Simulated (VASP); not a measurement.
Here is a VASP 6.6.1 calculation.

Contents of POSCAR:

```
Ti
1.0
    0.0000000000      1.9995500000      2.0300000000
    2.0604500000      0.0000000000      2.0300000000
    2.0604500000      1.9995500000      0.0000000000
Ti
1
Direct
    0.0000000000      0.0000000000      0.0000000000
```

Contents of INCAR.step1:

```
SYSTEM = Ti
PREC = Accurate ; ENCUT = 520
ISMEAR = 0 ; SIGMA = 0.15
LREAL = .False. ; LASPH = .True.
NELM = 80 ; NBANDS = 12
GGA = PE ; ALGO = Normal
EDIFF = 1E-4 ; LWAVE = .True.
LCHARG = .False.
```

The input INCAR.step2:

```
SYSTEM = Ti
PREC = Accurate ; ENCUT = 520
EDIFF = 1E-6 ; ISMEAR = 0
SIGMA = 0.15 ; LREAL = .False.
LASPH = .True. ; NELM = 80
ALGO = Normal ; ISIF = 2
LWAVE = .False. ; LCHARG = .False.
METAGGA = R2SCAN ; LMIXTAU = .True.
NBANDS = 12 ; ISTART = 1
```

Contents of KPOINTS:

```
Automatic mesh
0
Gamma
  20 20 20
  0 0 0
```

Potentials or basis: VASP PAW PBE potentials, release 64 (Ti_sv).

Run with:

```console
$ cat potpaw_PBE.64/Ti_sv/POTCAR > POTCAR
$ cp INCAR.step1 INCAR
$ mpirun -np 1 vasp_std > vasp.out
$ cp INCAR.step2 INCAR
$ mpirun -np 1 vasp_std > vasp.out
```

Problem. What does it give for the pressure?

Solution. 4.9 GPa.

Problem. What does it give for the band gap on the k mesh?

Solution. Zero (bands 6 and 7 overlap by 1.47 eV).

Stress tensor (GPa, compression positive):
```
4.36 0.00 0.00
0.00 5.37 0.00
0.00 0.00 4.84
```

Caveat: the cell differs from its parent crystal (strain +0.0150 x Voigt [1, -1, 0, 0, 0, 0]); the cell stands under pressure; the PAW data sets were made with another functional, which shifts forces and pressure a little.

Run time: the r2SCAN single point behind this needed 9.9 min on one MPI rank of AMD EPYC 9R45 (Zen 5). The host was shared with other jobs.
